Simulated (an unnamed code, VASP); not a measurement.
## One calculation of MoSe2, two programs

Contents of INCAR:

```
ALGO     = Normal         # electronic algorithm
DIPOL    = 0.5 0.5 0.500
EDIFF    = 1E-6           # SCF threshold, eV
ENCUT    = 400            # plane-wave cutoff, eV
GGA      = PE             # functional
GGA_COMPAT= F            
IDIPOL   = 3            
ISIF     = 2              # what is computed and relaxed
ISMEAR   = 0              # smearing method
IVDW     = 12             # dispersion correction
LASPH    = T              # aspherical terms in the spheres
LCHARG   = F              # write CHGCAR
LDIPOL   = T            
LREAL    = F              # projectors in reciprocal space
LWAVE    = F              # write WAVECAR
NBANDS   = 20             # bands
NELM     = 120            # most SCF steps
NELMDL   = -8           
PREC     = Accurate       # precision mode
SIGMA    = 0.1            # smearing width, eV
```

File KPOINTS:

```
k-points
0
Gamma
  15 15 1
```

File POSCAR:

```
MoSe2
1.0
    3.1260000000      0.0000000000      0.0000000000
   -1.5630000000      2.7071954122      0.0000000000
    0.0000000000      0.0000000000     32.0000000000
Mo Se
1 2
Direct
    0.0000000000      0.0000000000      0.5000000000
    0.3333333333      0.6666666667      0.5507187500
    0.6666666667      0.3333333333      0.4492812500
```

Input for the unnamed code:

```yaml
crystal:
  lattice:
    - [3.126, 0.0, 0.0]
    - [-1.563, 2.7071954122, 0.0]
    - [0.0, 0.0, 32.0]
  atoms:
    - { symbol: Mo, position: [0.0, 0.0, 0.5] }
    - { symbol: Se, position: [0.3333333333, 0.6666666667, 0.55071875] }
    - { symbol: Se, position: [0.6666666667, 0.3333333333, 0.44928125] }
  periodic: [true, true, false]
basis:
  ecutwfc: 420
kpoints:
  mp_grid: { grid: [15, 15, 1] }
hamiltonian:
  xc: pbe
  pseudopotentials: { kind: paw, paw: { folder: soft_1 } }
  dispersion: d3bj
scf:
  occupations: { method: gaussian, width: 0.1 }
output:
  forces: true
  stress: true
  eigenvalues: true
```

Alike in both runs: task single point; functional PBE; dispersion D3(BJ); k mesh 15 × 15 × 1; occupations gaussian, width 0.1 eV; no spin polarisation.

```csv
,VASP,unnamed code
version,VASP 6.6.1,unnamed code
potentials or method,"VASP PAW PBE potentials, release 64 (Mo_sv, Se)","scalar-relativistic, plane waves, PAW"
plane-wave cutoff (eV),400,420
valence electrons in the cell,26,46
```

```csv
,VASP,unnamed code,unnamed code less VASP
gap on the k mesh at the Fermi level (eV),none,none,-
rms of the force components (eV/Å),1.403,1.375,-0.0282
```

Atom by atom the forces differ by 0.028 eV/Å (rms over components). A gap of «none» marks a metal or a gap that the smearing closes. VASP's potentials hold 26 valence electrons a cell and the unnamed code's 46, so a difference there can come from the potentials and not from the codes.

Run times:

|  | unnamed code | VASP |
| --- | --- | --- |
| wall time | 4.7 s | not given |
| run on | 2 threads | 1 core |
| processor | Intel Xeon 6975P-C (Granite Rapids) | AMD EPYC 7R13 |
| launch command | `dft run input.yaml --threads 2 --pin off --max-ram 6144MiB --backend cpu --events-out ev --progress --plain --runs-dir out` | `mpirun -np 1 vasp_std > vasp.out` |

Each run was timed once on a shared host, so it is rough. A time includes anything else that the run computed. The unnamed code was a development build.
